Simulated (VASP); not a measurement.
Here is a VASP 6.6.1 calculation.

Contents of INCAR:

```
ALGO = Normal ; EDIFF = 1E-6
ENCUT = 600 ; GGA = PE
GGA_COMPAT = F ; ISIF = 2
ISMEAR = 0 ; LASPH = T
LCHARG = F ; LREAL = F
LWAVE = F ; NBANDS = 61
NELM = 120 ; PREC = Accurate
SIGMA = 0.1
```

File KPOINTS:

```
k-points
0
Gamma
  6 4 2
```

Contents of POSCAR:

```
BeZn5O6
1.0
    3.1681668500      0.0000000000      0.0000000000
    0.0000000000      4.4804645300      0.0000000000
    0.0000000000      0.0000000000      9.5045005600
Be Zn O
1 5 6
Direct
    0.0000000000      0.0000000000      0.0000000000
    0.0000000000      0.0000000000      0.6666666700
    0.5000000000      0.5000000000      0.8333333300
    0.5000000000      0.5000000000      0.1666666700
    0.0000000000      0.0000000000      0.3333333300
    0.5000000000      0.5000000000      0.5000000000
    0.0000000000      0.5000000000      0.6666666700
    0.5000000000      0.0000000000      0.8333333300
    0.0000000000      0.5000000000      0.0000000000
    0.5000000000      0.0000000000      0.1666666700
    0.0000000000      0.5000000000      0.3333333300
    0.5000000000      0.0000000000      0.5000000000
```

Potentials or basis: VASP PAW PBE potentials, release 64 (Be, Zn, O).

Run with:

```bash
$ cat potpaw_PBE.64/Be/POTCAR potpaw_PBE.64/Zn/POTCAR potpaw_PBE.64/O/POTCAR > POTCAR
$ mpirun -np 1 vasp_std > vasp.out
```

(1) Predict the band gap on the k mesh.

(2) What does it give for the pressure?

(3) Predict the largest force.

## Answers

(1) 0.41 eV (least direct gap 0.54 eV).

(2) -18.7 GPa.

(3) 1.203 eV/Å.

Caveat: the cell stands under tension; semilocal functionals underestimate gaps, and a narrow one can read as zero; forces of over 1 eV/Å act on the atoms, so gaps and moduli don't describe the material at rest.

Cost: the PBE single point behind this (12 atoms in its input) took 7 min of wall time on one MPI rank of virtual AMD Turin. The host was shared with other jobs.
